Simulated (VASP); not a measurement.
Wanted: the native input for a VASP 6.6.1 run.

```yaml
Task: single point
Functional: PBEsol
Potentials_or_basis: VASP PAW PBE potentials, release 64 (Ti_sv, Al)
Cutoff: 520 eV
k_mesh: 16 × 16 × 16
Occupations: gaussian, width 0.15 eV
Spin: no spin polarisation
Dipole_correction: no
Further_INCAR_settings: ALGO = Fast; EDIFF = 1e-06; NBANDS = 14
```

The structure of TiAl lies in POSCAR:

```
TiAl
1.0
    3.1882318877     -0.1678016783     -0.1678016783
   -0.1678016783      3.1882318877     -0.1678016783
   -0.1678016783     -0.1678016783      3.1882318877
Ti Al
1 1
Direct
    0.0000000000      0.0000000000      0.0000000000
    0.5000000000      0.5000000000      0.5000000000
```

This cell differs from its parent crystal: ratio of the length along [111] to the lengths across it x 0.85, volume and fractional coordinates fixed.

One way to write it, as run:

INCAR

```
PREC     = Accurate       # precision mode
ENCUT    = 520            # plane-wave cutoff, eV
EDIFF    = 1E-6           # SCF threshold, eV
ISMEAR   = 0              # smearing method
SIGMA    = 0.15           # smearing width, eV
LREAL    = False          # projectors in reciprocal space
LASPH    = True           # aspherical terms in the spheres
NELM     = 100            # most SCF steps
ALGO     = Fast           # electronic algorithm
ISIF     = 2              # what is computed and relaxed
LWAVE    = False          # write WAVECAR
LCHARG   = False          # write CHGCAR
GGA      = PS             # functional
NBANDS   = 14             # bands
```

KPOINTS

```
regular mesh
0
Gamma
  16 16 16
```

Potentials or basis: VASP PAW PBE potentials, release 64 (Ti_sv, Al).

The run is started by

```sh
$ cat potpaw_PBE.64/Ti_sv/POTCAR potpaw_PBE.64/Al/POTCAR > POTCAR
$ mpirun -np 1 vasp_std > vasp.out
```

Results of the run:

```yaml
Pressure: 0.6 GPa
Band_gap_on_the_k_mesh: zero (an odd number of electrons rules out a gap without spin polarisation)
```

Caveat: the PAW data sets were made with another functional, which shifts forces and pressure a little.

Wall time 78 s on 1 thread of Intel(R) Xeon(R) 6975P-C (Granite Rapids), with other jobs on the host, peak memory 0.3 GiB.
